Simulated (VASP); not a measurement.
# SiRu (Pm-3m) in VASP: single point with PBEsol

Aim: the single point of SiRu with PBEsol.

Everything below comes from runs of VASP 6.6.1. Logs are shortened: lines on timing, memory, paths and dates and some standing lists are left out, and cuts for length are marked.

## 1. The cell of the first run

The structure is cubic, space group Pm-3m (No. 221). Conventional cell: a = 2.916 Å, b = 2.916 Å, c = 2.916 Å, α = 90.00°, β = 90.00°, γ = 90.00°. Si (site symmetry m-3m) has 8 Ru at 2.53 Å and 6 Si at 2.92 Å within 3.3 Å. Ru (site symmetry m-3m) has 8 Si at 2.53 Å and 6 Ru at 2.92 Å within 3.3 Å.

## 2. Single point, PBEsol

INCAR reads:

```
ALGO = Normal ; EDIFF = 1E-6
ENCUT = 500 ; GGA = PS
GGA_COMPAT = False ; ISIF = 2
ISMEAR = 0 ; LASPH = True
LCHARG = False ; LREAL = False
LWAVE = False ; NBANDS = 16
NELM = 120 ; PREC = Accurate
SIGMA = 0.15
```

KPOINTS reads:

```
k-points
0
Gamma
  16 16 16
```

POSCAR reads:

```
SiRu
1.0
    2.9161240700      0.0000000000      0.0000000000
    0.0000000000      2.9161240700      0.0000000000
    0.0000000000      0.0000000000      2.9161240700
Si Ru
1 1
Direct
    0.5000000000      0.5000000000      0.5000000000
    0.0000000000      0.0000000000      0.0000000000
```

Potentials or basis: VASP PAW PBE potentials, release 64 (Si, Ru_pv).

Command:

```sh
$ cat potpaw_PBE.64/Si/POTCAR potpaw_PBE.64/Ru_pv/POTCAR > POTCAR
$ mpirun -np 1 vasp_std > vasp.out
```

OUTCAR:

```text
EDIFF = 1E-6
   ENCUT = 500
   GGA = PS
   ISIF = 2
   ISMEAR = 0
   LASPH = True
   LREAL = False
   NELM = 120
   PREC = Accurate

 ion  position               nearest neighbor table
   1  0.500  0.500  0.500-   2 2.53   2 2.53   2 2.53   2 2.53   2 2.53   2 2.53   2 2.53   2 2.53

   2  0.000  0.000  0.000-   1 2.53   1 2.53   1 2.53   1 2.53   1 2.53   1 2.53   1 2.53   1 2.53

  LATTYP: Found a simple cubic cell.
 ALAT       =     2.9161240700

  Lattice vectors:

 A1 = (   2.9161240700,   0.0000000000,   0.0000000000)
 A2 = (   0.0000000000,   2.9161240700,   0.0000000000)
 A3 = (   0.0000000000,   0.0000000000,   2.9161240700)

Analysis of symmetry for initial positions (statically):
=====================================================================
 Subroutine PRICEL returns:
 Original cell was already a primitive cell.

 Routine SETGRP: Setting up the symmetry group for a
 simple cubic supercell.

 Subroutine GETGRP returns: Found 48 space group operations
 (whereof 48 operations were pure point group operations)
 out of a pool of 48 trial point group operations.

The static configuration has the point symmetry O_h .

Analysis of symmetry for dynamics (positions and initial velocities):
=====================================================================
 Subroutine PRICEL returns:
 Original cell was already a primitive cell.

 Routine SETGRP: Setting up the symmetry group for a
 simple cubic supercell.

 Subroutine GETGRP returns: Found 48 space group operations
 (whereof 48 operations were pure point group operations)
 out of a pool of 48 trial point group operations.

The dynamic configuration has the point symmetry O_h .

 Subroutine INISYM returns: Found 48 space group operations
 (whereof 48 operations are pure point group operations),
 and found     1 'primitive' translations

----------------------------------------------------------------------------------------

                                     Primitive cell

  volume of cell :      24.7981

  direct lattice vectors                    reciprocal lattice vectors
     2.916124070  0.000000000  0.000000000     0.342920938  0.000000000  0.000000000
     0.000000000  2.916124070  0.000000000     0.000000000  0.342920938  0.000000000
     0.000000000  0.000000000  2.916124070     0.000000000  0.000000000  0.342920938

  length of vectors
     2.916124070  2.916124070  2.916124070     0.342920938  0.342920938  0.342920938

  position of ions in fractional coordinates (direct lattice)
[... 75 lines left out ...]
   LSORBIT =      F    spin-orbit coupling
   LASPH  =      T    aspherical Exc in radial PAW
   ENCUT  =  500.0 eV  36.75 Ry    6.06 a.u.   5.32  5.32  5.32*2*pi/ulx,y,z
   NELM   =    120;   NELMIN=  2; NELMDL= -5     # of ELM steps
   EDIFF  = 0.1E-05   stopping-criterion for ELM
   LREAL  =      F    real-space projection
   EDIFFG = 0.1E-04   stopping-criterion for IOM
   NSW    =      0    number of steps for IOM
   IBRION =     -1    ionic relax: 0-MD 1-quasi-New 2-CG
   NFREE  =      0    steps in history (QN), initial steepest desc. (CG)
   ISIF   =      2    stress and relaxation
   ISYM   =      2    0-nonsym 1-usesym 2-fastsym
   POTIM  = 0.5000    time-step for ionic-motion
   TEBEG  =    0.0;   TEEND  =   0.0 temperature during run
   PSTRESS=    0.0 pullay stress
   NELECT =      18.0000    total number of electrons
   NUPDOWN=      -1.0000    fix difference up-down
   EMIN   =  10.00;   EMAX   =-10.00  energy-range for DOS
   EFERMI =   0.00;   METHOD = LEGACY
   ISMEAR =     0;   SIGMA  =   0.15  broadening in eV -4-tet -1-fermi 0-gaus
   EFERMI_NEDOS =   21; number of points for ismear=-14 and -15
   IALGO  =     38    algorithm
   IMIX   =      4    mixing-type and parameters
     AMIX     =   0.40;   BMIX     =  1.00
     AMIX_MAG =   1.60;   BMIX_MAG =  1.00
  volume/ion in A,a.u.               =      12.40        83.67
  Fermi-wavevector in a.u.,A,eV,Ry     =   1.471272  2.780301 29.451737  2.164642
  Thomas-Fermi vector in A             =   2.586428
   LORBIT       =      0    0 simple, 1 ext, 2 COOP (PROOUT), +10 PAW based schemes
   GGA     = PS    functional components
   LHFCALC =     F    Hartree Fock is set to
   AEXX    =    0.0000 exact exchange contribution
   IVDW    =     0    specifies the selected vdW correction
   LEPSILON=     F    determine dielectric tensor
   LRPA    =     F    only Hartree local field effects (RPA)
 non-spin polarized calculation
 Gauss-broadening in eV      SIGMA  =   0.15
  energy-cutoff  :      500.00
  volume of cell :       24.80
 maximum number of plane-waves:       647
 NGX is ok and might be reduce to    24
   NGX = 11   NGY = 11   NGZ = 11

 number of electron      18.0000002 magnetization

 Free energy of the ion-electron system (eV)
  ---------------------------------------------------
  ext. energy  EPLUGINS =         0.00000000
  ---------------------------------------------------
  free energy    TOTEN  =       -17.34837469 eV

  energy without entropy =      -17.34412894  energy(sigma->0) =      -17.34625182

 E-fermi :  13.4528     XC(G=0): -13.3538

 val. band max:       13.4502543424   @ k =   0.5000   0.4375   0.2500
 cond. band min:      13.4527931982   @ k =   0.3750   0.3750   0.3125
 fundamental gap:      0.0025388559
 Fermi energy:        13.4527544040

 k-point     1 :       0.0000    0.0000    0.0000
  band No.  band energies     occupation
      1     -29.4670      2.00000
      2     -29.4670      2.00000
      3     -29.4670      2.00000
      4       0.1208      2.00000
      5       8.1672      2.00000
      6       8.1672      2.00000
[... 433 lines left out ...]
      3     -29.4378      2.00000
      4       3.9209      2.00000
      5       5.3257      2.00000
      6       9.3272      2.00000
[... 8 lines left out ...]
     15      23.5724      0.00000
     16      24.2283      0.00000

 [... further k-points ...]
[... 5 lines left out ...]
  --------------------------------------------------------------------------------------
  -------------------------------------------------------------------------------------
  Total       -0.2314980     -0.2314980     -0.2314980      0.0000000     -0.0000000     -0.0000000
  in kB      -14.9568401    -14.9568401    -14.9568401      0.0000000     -0.0000000     -0.0000000
  external PRESSURE =     -14.9568401 kB  Pullay stress =       0.0000000 kB

 VOLUME and BASIS-vectors are now :
 -----------------------------------------------------------------------------
  energy-cutoff  :      500.00
  volume of cell :       24.80
      direct lattice vectors                 reciprocal lattice vectors
     2.916124070  0.000000000  0.000000000     0.342920938  0.000000000  0.000000000
     0.000000000  2.916124070  0.000000000     0.000000000  0.342920938  0.000000000
     0.000000000  0.000000000  2.916124070     0.000000000  0.000000000  0.342920938

 POSITION                                       TOTAL-FORCE (eV/Angst)
 -----------------------------------------------------------------------------------
      1.45806      1.45806      1.45806         0.000000      0.000000      0.000000
      0.00000      0.00000      0.00000         0.000000      0.000000      0.000000
 -----------------------------------------------------------------------------------
    total drift:                                0.000000      0.000000      0.000000

  FREE ENERGIE OF THE ION-ELECTRON SYSTEM (eV)
  ---------------------------------------------------
  free  energy   TOTEN  =       -17.3483746918 eV

  energy  without entropy=      -17.3441289402  energy(sigma->0) =      -17.34625182
```

stdout:

```text
POSCAR found type information on POSCAR SiRu
 POSCAR found :  2 types and       2 ions
 scaLAPACK will be used
 -----------------------------------------------------------------------------
|                                                                             |
|                                                                             |
|     You enforced a specific xc type in the INCAR file but a different       |
|     I HOPE YOU KNOW WHAT YOU ARE DOING!                                     |
|                                                                             |
 -----------------------------------------------------------------------------

 LDA part: xc-table for (Slater+PW92), standard interpolation
 POSCAR, INCAR and KPOINTS ok, starting setup
 FFT: planning ... GRIDC
 FFT: planning ... GRID_SOFT
 FFT: planning ... GRID
 WAVECAR not read
 entering main loop
```

It took 50 s on 1 thread of Intel Xeon 8259CL, shared host; peak memory 0.18 GiB.

Results:

| Quantity | Value |
| --- | --- |
| Free energy | -17.3484 eV |
| Pressure | -1.5 GPa |
| Band gap on the k mesh | zero (bands 9 and 10 overlap by 1.31 eV) |

Levels at points of the mesh, in eV from the Fermi level:
```
           k point  band 5  band 6  band 7  band 8  band 9  band 10  band 11  band 12  band 13  band 14
(0.00, 0.00, 0.00)   -5.29   -5.29   -1.01   -1.01   -1.01     2.53     2.53     2.53     9.32     9.32
(0.50, 0.00, 0.00)   -8.47   -4.30   -3.45   -3.45   -0.67     1.06     5.31     8.81     8.81     9.29
(0.50, 0.50, 0.00)   -4.69   -4.37   -4.37   -2.60   -2.60     0.57     3.23     4.32     5.87    10.78
(0.50, 0.50, 0.50)   -7.24   -7.24   -3.29    0.67    0.67     2.66     2.66     2.66     6.37     6.37
```

Caveat: the PAW data sets were made with another functional, which shifts forces and pressure a little.
